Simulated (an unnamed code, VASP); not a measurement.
Two plane-wave programs on MoN2

```
Mo N
1.0
     4.68831    0.00000    0.00000
     0.00000    3.88499    0.00000
     0.00000    0.00000    2.72843
Mo N
2 4
Direct
  0.50000 0.50000 0.00000
  0.00000 0.00000 0.00000
  0.88730 0.38730 0.50000
  0.11270 0.61270 0.50000
  0.38730 0.11270 0.50000
  0.61270 0.88730 0.50000
```

Change from the starting cell: strain +0.0937 x Voigt [1, -1, 0, 0, 0, 0], atoms carried along.

Alike in both runs: task single point; functional PBEsol; k mesh 12 × 12 × 18; occupations gaussian, width 0.15 eV; no spin polarisation.

|  | VASP | unnamed code |
| --- | --- | --- |
| version | VASP 6.6.1 | unnamed code |
| potentials or method | VASP PAW PBE potentials, release 64 (Mo_sv, N) | scalar-relativistic, plane waves, PAW |
| plane-wave cutoff (eV) | 520 | 420 |
| valence electrons in the cell | 48 | 48 |

```tsv
	VASP	unnamed code	unnamed code less VASP
gap on the k mesh at the Fermi level (eV)	none	none	-
pressure (GPa)	13.1	12.4	-0.77
traceless stress, the component that is largest in VASP (GPa)	-52.95	-52.98	-0.026
rms of the force components (eV/Å)	0.368	0.399	+0.0313
```

VASP's potentials were made for PBE, not for PBEsol. Atom by atom the forces differ by 0.060 eV/Å (rms over components). A gap of «none» marks a metal or a gap that the smearing closes.

Time and hardware:

|  | VASP | unnamed code |
| --- | --- | --- |
| wall time | not given | 35 s |
| run on | 1 core | 1 thread |
| processor | virtual AMD Turin | Arm Neoverse V1 |
| launch command | `mpirun -np 1 vasp_std > vasp.out` | `dft run input.yaml --threads 1 --pin off --max-ram 2560MiB --backend cpu --events-out ev --progress --plain --runs-dir out` |

Each time is that of a single run on a host shared with other jobs, which can slow it. A run may also have computed things that aren't shown. The unnamed code was a development build. These times show the scale of the cost.
